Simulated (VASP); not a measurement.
Wanted: the native input for a VASP 6.6.1 run.

```
Task                   : single point
Functional             : PBE
Potentials or basis    : VASP PAW PBE potentials, release 64 (Cd, O)
Cutoff                 : 600 eV
k mesh                 : 6 × 6 × 5
Occupations            : gaussian, width 0.2 eV
Spin                   : no spin polarisation
Dipole correction      : no
Further INCAR settings : ALGO = Normal; EDIFF = 1e-06; NBANDS = 23
```

The structure of CdO3 lies in POSCAR:

```
CdO3
1.0
    2.0173241640     -3.1185106049      0.0000000000
    2.0173241640      3.1185106049      0.0000000000
    0.0000000000      0.0000000000      3.7112432150
Cd O
1 3
Direct
    0.0000000000      0.0000000000      0.5000000000
    0.0000000000      0.5000000000      0.0000000000
    0.5000000000      0.0000000000      0.0000000000
    0.5000000000      0.5000000000      0.5000000000
```

The cell was generated, and may not be a known phase.

The input as run:

INCAR

```
SYSTEM = CdO3
ALGO     = Normal         ! electronic algorithm
EDIFF    = 1E-6           ! SCF threshold, eV
ENCUT    = 600            ! plane-wave cutoff, eV
GGA      = PE             ! functional
GGA_COMPAT= .False.      
ISIF     = 2              ! what is computed and relaxed
ISMEAR   = 0              ! smearing method
LASPH    = .True.         ! aspherical terms in the spheres
LCHARG   = .False.        ! write CHGCAR
LREAL    = .False.        ! projectors in reciprocal space
LWAVE    = .False.        ! write WAVECAR
NBANDS   = 23             ! bands
NELM     = 120            ! most SCF steps
PREC     = Accurate       ! precision mode
SIGMA    = 0.2            ! smearing width, eV
```

KPOINTS

```
k-points
0
Gamma
  6 6 5
  0 0 0
```

Potentials or basis: VASP PAW PBE potentials, release 64 (Cd, O).

Launch:

```bash
$ cat potpaw_PBE.64/Cd/POTCAR potpaw_PBE.64/O/POTCAR > POTCAR
$ mpirun -np 1 vasp_std > vasp.out
```

Results of the run:

```
Pressure               : 1.1 GPa
Band gap on the k mesh : zero (bands 15 and 16 overlap by 0.54 eV)
```

Caveat: semilocal functionals underestimate gaps, and a narrow one can read as zero.

Run time: 39 s on 1 thread of Intel Xeon 8481C, with other jobs on the host, peak memory 0.2 GiB.
